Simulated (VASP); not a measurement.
# Ga2O3 (R-3c) in VASP: single point with PBE

Aim: the single point of Ga2O3 with PBE.

Everything below comes from runs of VASP 6.6.1. Logs are shortened: lines on timing, memory, paths and dates and some standing lists are left out, and cuts for length are marked.

## 1. The cell of the first run

The structure is trigonal, space group R-3c (No. 167). The conventional cell has a = 5.058 Å, b = 5.058 Å, c = 13.624 Å, α = 90.00°, β = 90.00°, γ = 120.00°. Within 2.6 Å of Ga (site symmetry 3) lie 6 O at 1.95 to 2.10 Å. Within 2.9 Å of O (site symmetry 2) lie 4 Ga at 1.95 to 2.10 Å and 8 O at 2.66 to 2.88 Å.

## 2. Single point, PBE

INCAR

```
PREC     = Accurate       # precision mode
ENCUT    = 600            # plane-wave cutoff, eV
EDIFF    = 1E-6           # SCF threshold, eV
ISMEAR   = 0              # smearing method
SIGMA    = 0.02           # smearing width, eV
LREAL    = F              # projectors in reciprocal space
LASPH    = T              # aspherical terms in the spheres
NELM     = 120            # most SCF steps
ALGO     = Normal         # electronic algorithm
ISIF     = 2              # what is computed and relaxed
LWAVE    = F              # write WAVECAR
LCHARG   = F              # write CHGCAR
GGA      = PE             # functional
NBANDS   = 55             # bands
GGA_COMPAT= F
```

KPOINTS

```
regular mesh
0
Gamma
  6 6 6
```

POSCAR

```
Ga2O3
1.0
    2.5289396310      1.4600839936      4.5412477801
   -2.5289396310      1.4600839936      4.5412477801
    0.0000000000     -2.9201679366      4.5412477964
Ga O
4 6
Direct
    0.3558562676      0.3558562676      0.3558562676
    0.1441437324      0.1441437324      0.1441437324
    0.6441437324      0.6441437324      0.6441437324
    0.8558562676      0.8558562676      0.8558562676
    0.5531015949      0.9468984051      0.2500000000
    0.2500000000      0.5531015949      0.9468984051
    0.9468984051      0.2500000000      0.5531015949
    0.4468984051      0.0531015949      0.7500000000
    0.7500000000      0.4468984051      0.0531015949
    0.0531015949      0.7500000000      0.4468984051
```

Potentials or basis: VASP PAW PBE potentials, release 64 (Ga_d, O).

Started as:

```sh
cat potpaw_PBE.64/Ga_d/POTCAR potpaw_PBE.64/O/POTCAR > POTCAR
mpirun -np 1 vasp_std > vasp.out
```

OUTCAR:

```text
PREC = Accurate
   ENCUT = 600
   EDIFF = 1E-6
   ISMEAR = 0
   LREAL = F
   LASPH = T
   NELM = 120
   ISIF = 2
   GGA = PE

 ion  position               nearest neighbor table
   1  0.356  0.356  0.356-  10 1.95   9 1.95   8 1.95   7 2.10   5 2.10   6 2.10   2 2.88
   2  0.144  0.144  0.144-   9 1.95  10 1.95   8 1.95   6 2.10   5 2.10   7 2.10   1 2.88
   3  0.644  0.644  0.644-   7 1.95   6 1.95   5 1.95  10 2.10   8 2.10   9 2.10   4 2.88
   4  0.856  0.856  0.856-   6 1.95   7 1.95   5 1.95   9 2.10   8 2.10  10 2.10   3 2.88
   5  0.553  0.947  0.250-   3 1.95   4 1.95   1 2.10   2 2.10
   6  0.250  0.553  0.947-   4 1.95   3 1.95   2 2.10   1 2.10
   7  0.947  0.250  0.553-   3 1.95   4 1.95   1 2.10   2 2.10
   8  0.447  0.053  0.750-   1 1.95   2 1.95   3 2.10   4 2.10
   9  0.750  0.447  0.053-   2 1.95   1 1.95   4 2.10   3 2.10
  10  0.053  0.750  0.447-   1 1.95   2 1.95   3 2.10   4 2.10

  LATTYP: Found a trigonal (rhomboedric) cell.
 ALAT       =     5.3991029186
 COS(alpha) =     0.5612029411

  Lattice vectors:

 A1 = (   2.5289396310,   1.4600839936,   4.5412477801)
 A2 = (  -2.5289396310,   1.4600839936,   4.5412477801)
 A3 = (   0.0000000000,  -2.9201679366,   4.5412477964)

Analysis of symmetry for initial positions (statically):
=====================================================================
 Subroutine PRICEL returns:
 Original cell was already a primitive cell.

 Routine SETGRP: Setting up the symmetry group for a
 trigonal (rhombohedral) supercell.

 Subroutine GETGRP returns: Found 12 space group operations
 (whereof  6 operations were pure point group operations)
 out of a pool of 12 trial point group operations.

The static configuration has the point symmetry S_6 .
 The point group associated with its full space group is D_3d.

Analysis of symmetry for dynamics (positions and initial velocities):
=====================================================================
 Subroutine PRICEL returns:
 Original cell was already a primitive cell.

 Routine SETGRP: Setting up the symmetry group for a
 trigonal (rhombohedral) supercell.

 Subroutine GETGRP returns: Found 12 space group operations
 (whereof  6 operations were pure point group operations)
 out of a pool of 12 trial point group operations.

The dynamic configuration has the point symmetry S_6 .
 The point group associated with its full space group is D_3d.

 Subroutine INISYM returns: Found 12 space group operations
 (whereof  6 operations are pure point group operations),
 and found     1 'primitive' translations

----------------------------------------------------------------------------------------

                                     Primitive cell

  volume of cell :     100.6104

  direct lattice vectors                    reciprocal lattice vectors
     2.528939631  1.460083994  4.541247780     0.197711323  0.114148686  0.073401265
    -2.528939631  1.460083994  4.541247780    -0.197711323  0.114148686  0.073401265
     0.000000000 -2.920167937  4.541247796     0.000000000 -0.228297371  0.073401266

  length of vectors
     5.399102919  5.399102919  5.399102919     0.239807079  0.239807079  0.239807079

  position of ions in fractional coordinates (direct lattice)
     0.355856268  0.355856268  0.355856268
     0.144143732  0.144143732  0.144143732
     0.644143732  0.644143732  0.644143732
     0.855856268  0.855856268  0.855856268
     0.553101595  0.946898405  0.250000000
     0.250000000  0.553101595  0.946898405
     0.946898405  0.250000000  0.553101595
     0.446898405  0.053101595  0.750000000
     0.750000000  0.446898405  0.053101595
     0.053101595  0.750000000  0.446898405

  ion indices of the primitive-cell ions
   primitive index   ion index
                 1           1
                 2           2
                 3           3
                 4           4
                 5           5
                 6           6
                 7           7
                 8           8
                 9           9
                10          10

----------------------------------------------------------------------------------------

 KPOINTS: regular mesh

Automatic generation of k-mesh.
 Grid dimensions read from file:
 generate k-points for:    6    6    6

 Generating k-lattice:

  Cartesian coordinates                     Fractional coordinates (reciprocal lattice)
     0.032951887  0.019024781  0.012233544     0.166666667  0.000000000  0.000000000
    -0.032951887  0.019024781  0.012233544     0.000000000  0.166666667  0.000000000
     0.000000000 -0.038049562  0.012233544     0.000000000  0.000000000  0.166666667

  Length of vectors
     0.039967847  0.039967847  0.039967847

  Shift w.r.t. Gamma in fractional coordinates (k-lattice)
     0.000000000  0.000000000  0.000000000

 Subroutine IBZKPT returns following result:
 ===========================================

 Found     32 irreducible k-points:

 Following reciprocal coordinates:
            Coordinates               Weight
  0.000000  0.000000  0.000000      1.000000
  0.166667 -0.000000  0.000000      6.000000
  0.333333  0.000000  0.000000      6.000000
  0.500000 -0.000000  0.000000      3.000000
  0.166667  0.166667  0.000000      6.000000
  0.333333  0.166667  0.000000     12.000000
[... 16 lines left out ...]
  0.500000  0.500000  0.166667      6.000000
 -0.333333  0.500000  0.166667     12.000000
 [... further k-points ...]
   k-points           NKPTS =     32   k-points in BZ     NKDIM =     32   number of bands    NBANDS=     55
   number of dos      NEDOS =    301   number of ions     NIONS =     10
   total plane-waves  NPLWV = 110592
   dimension x,y,z NGX =    48 NGY =   48 NGZ =   48
   dimension x,y,z NGXF=    96 NGYF=   96 NGZF=   96
   ions per type =               4   6
   NGX,Y,Z   is equivalent  to a cutoff of  14.78, 14.78, 14.78 a.u.
   NGXF,Y,Z  is equivalent  to a cutoff of  29.56, 29.56, 29.56 a.u.
 SYSTEM =  unknown system
   PREC   = accura    normal or accurate (medium, high low for compatibility)
   ISTART =      0    job   : 0-new  1-cont  2-samecut
   ICHARG =      2    charge: 1-file 2-atom 10-const
   ISPIN  =      1    spin polarized calculation?
   LNONCOLLINEAR =      F non collinear calculations
   LSORBIT =      F    spin-orbit coupling
   LASPH  =      T    aspherical Exc in radial PAW
   ENCUT  =  600.0 eV  44.10 Ry    6.64 a.u.  10.78 10.78 10.78*2*pi/ulx,y,z
   NELM   =    120;   NELMIN=  2; NELMDL= -5     # of ELM steps
   EDIFF  = 0.1E-05   stopping-criterion for ELM
   LREAL  =      F    real-space projection
[... 7 lines left out ...]
   TEBEG  =    0.0;   TEEND  =   0.0 temperature during run
   PSTRESS=    0.0 pullay stress
   NELECT =      88.0000    total number of electrons
   NUPDOWN=      -1.0000    fix difference up-down
   EMIN   =  10.00;   EMAX   =-10.00  energy-range for DOS
   EFERMI =   0.00;   METHOD = LEGACY
   ISMEAR =     0;   SIGMA  =   0.02  broadening in eV -4-tet -1-fermi 0-gaus
   EFERMI_NEDOS =   21; number of points for ismear=-14 and -15
   IALGO  =     38    algorithm
   IMIX   =      4    mixing-type and parameters
     AMIX     =   0.40;   BMIX     =  1.00
     AMIX_MAG =   1.60;   BMIX_MAG =  1.00
  volume/ion in A,a.u.               =      10.06        67.90
  Fermi-wavevector in a.u.,A,eV,Ry     =   1.565626  2.958605 33.350411  2.451186
  Thomas-Fermi vector in A             =   2.668075
   LORBIT       =      0    0 simple, 1 ext, 2 COOP (PROOUT), +10 PAW based schemes
   GGA     = PE    functional components
   LHFCALC =     F    Hartree Fock is set to
   AEXX    =    0.0000 exact exchange contribution
   IVDW    =     0    specifies the selected vdW correction
   LEPSILON=     F    determine dielectric tensor
   LRPA    =     F    only Hartree local field effects (RPA)
 non-spin polarized calculation
 Gauss-broadening in eV      SIGMA  =   0.02
  energy-cutoff  :      600.00
  volume of cell :      100.61
 maximum number of plane-waves:      3378
 NGX is ok and might be reduce to    48
   NGX = 21   NGY = 21   NGZ = 21

 number of electron      88.0000001 magnetization

 Free energy of the ion-electron system (eV)
  ---------------------------------------------------
  ext. energy  EPLUGINS =         0.00000000
  ---------------------------------------------------
  free energy    TOTEN  =       -59.40828304 eV

  energy without entropy =      -59.40828304  energy(sigma->0) =      -59.40828304

 E-fermi :   4.2201     XC(G=0): -11.9615

 val. band max:        4.1026203367   @ k =  -0.1667   0.1667   0.0000
 cond. band min:       6.4939352387   @ k =   0.0000   0.0000   0.0000
 fundamental gap:      2.3913149020
 Fermi energy:         4.2200935680

 k-point     1 :       0.0000    0.0000    0.0000
  band No.  band energies     occupation
      1     -14.5796      2.00000
      2     -12.7210      2.00000
      3     -12.7210      2.00000
      4     -12.6975      2.00000
      5     -12.6789      2.00000
      6     -12.6789      2.00000
[... 47 lines left out ...]
     54      14.9939      0.00000
     55      16.0643      0.00000

 k-point     2 :       0.1667   -0.0000    0.0000
  band No.  band energies     occupation
      1     -14.4617      2.00000
      2     -12.8437      2.00000
      3     -12.7331      2.00000
      4     -12.7284      2.00000
      5     -12.6880      2.00000
      6     -12.6678      2.00000
[... 47 lines left out ...]
     54      15.5916      0.00000
     55      15.8879      0.00000
[... 1216 lines left out ...]
     54      16.0203      0.00000
     55      16.1039      0.00000

 k-point    24 :      -0.3333    0.5000    0.1667
  band No.  band energies     occupation
      1     -13.6165      2.00000
      2     -13.3270      2.00000
      3     -13.0405      2.00000
      4     -12.9259      2.00000
      5     -12.7150      2.00000
      6     -12.6761      2.00000
[... 47 lines left out ...]
     54      15.8539      0.00000
     55      16.1454      0.00000

 [... further k-points ...]

------------------------ aborting loop because EDIFF is reached ----------------------------------------

  FORCE on cell =-STRESS in cart. coord.  units (eV):
  Direction    XX          YY          ZZ          XY          YZ          ZX
  --------------------------------------------------------------------------------------
  -------------------------------------------------------------------------------------
  Total        0.4625478      0.4625478      0.3823677      0.0000000     -0.0000000      0.0000000
  in kB        7.3658767      7.3658767      6.0890424      0.0000000     -0.0000000      0.0000000
  external PRESSURE =       6.9402653 kB  Pullay stress =       0.0000000 kB

 VOLUME and BASIS-vectors are now :
 -----------------------------------------------------------------------------
  energy-cutoff  :      600.00
  volume of cell :      100.61
      direct lattice vectors                 reciprocal lattice vectors
     2.528939631  1.460083994  4.541247780     0.197711323  0.114148686  0.073401265
    -2.528939631  1.460083994  4.541247780    -0.197711323  0.114148686  0.073401265
     0.000000000 -2.920167937  4.541247796     0.000000000 -0.228297371  0.073401266

 POSITION                                       TOTAL-FORCE (eV/Angst)
 -----------------------------------------------------------------------------------
      0.00000      0.00000      4.84809         0.000000      0.000000      0.010005
      0.00000      0.00000      1.96378         0.000000     -0.000000     -0.010005
      0.00000      0.00000      8.77565         0.000000     -0.000000     -0.010005
      0.00000      0.00000     11.65997         0.000000      0.000000      0.010005
     -0.99589      1.46008      7.94718         0.001292      0.000000     -0.000000
     -0.76653     -1.59251      7.94718        -0.000646      0.001119     -0.000000
      1.76241      0.13242      7.94718        -0.000646     -0.001119      0.000000
      0.99589     -1.46008      5.67656        -0.001292      0.000000     -0.000000
      0.76653      1.59251      5.67656         0.000646     -0.001119      0.000000
     -1.76241     -0.13242      5.67656         0.000646      0.001119     -0.000000
 -----------------------------------------------------------------------------------
    total drift:                               -0.000000      0.000000     -0.000000

  FREE ENERGIE OF THE ION-ELECTRON SYSTEM (eV)
  ---------------------------------------------------
  free  energy   TOTEN  =       -59.4082830444 eV

  energy  without entropy=      -59.4082830444  energy(sigma->0) =      -59.40828304
```

Wall time 7.5 min (1 thread of Oxide Virtual Turin-like, shared host); peak memory 0.36 GiB.

What came out:

| Property | Result |
| --- | --- |
| Free energy | -59.4083 eV |
| Pressure | 0.7 GPa |
| Largest force | 0.010 eV/Å |
| Band gap on the k mesh | 2.39 eV (least direct gap 2.62 eV) |

Forces on the atoms (eV/Å):
```
Ga   0.000  0.000  0.010
Ga   0.000  0.000 -0.010
Ga   0.000  0.000 -0.010
Ga   0.000  0.000  0.010
O    0.001  0.000  0.000
O   -0.001  0.001  0.000
O   -0.001 -0.001  0.000
O   -0.001  0.000  0.000
O    0.001 -0.001  0.000
O    0.001  0.001  0.000
```

A k mesh can miss the band edges.
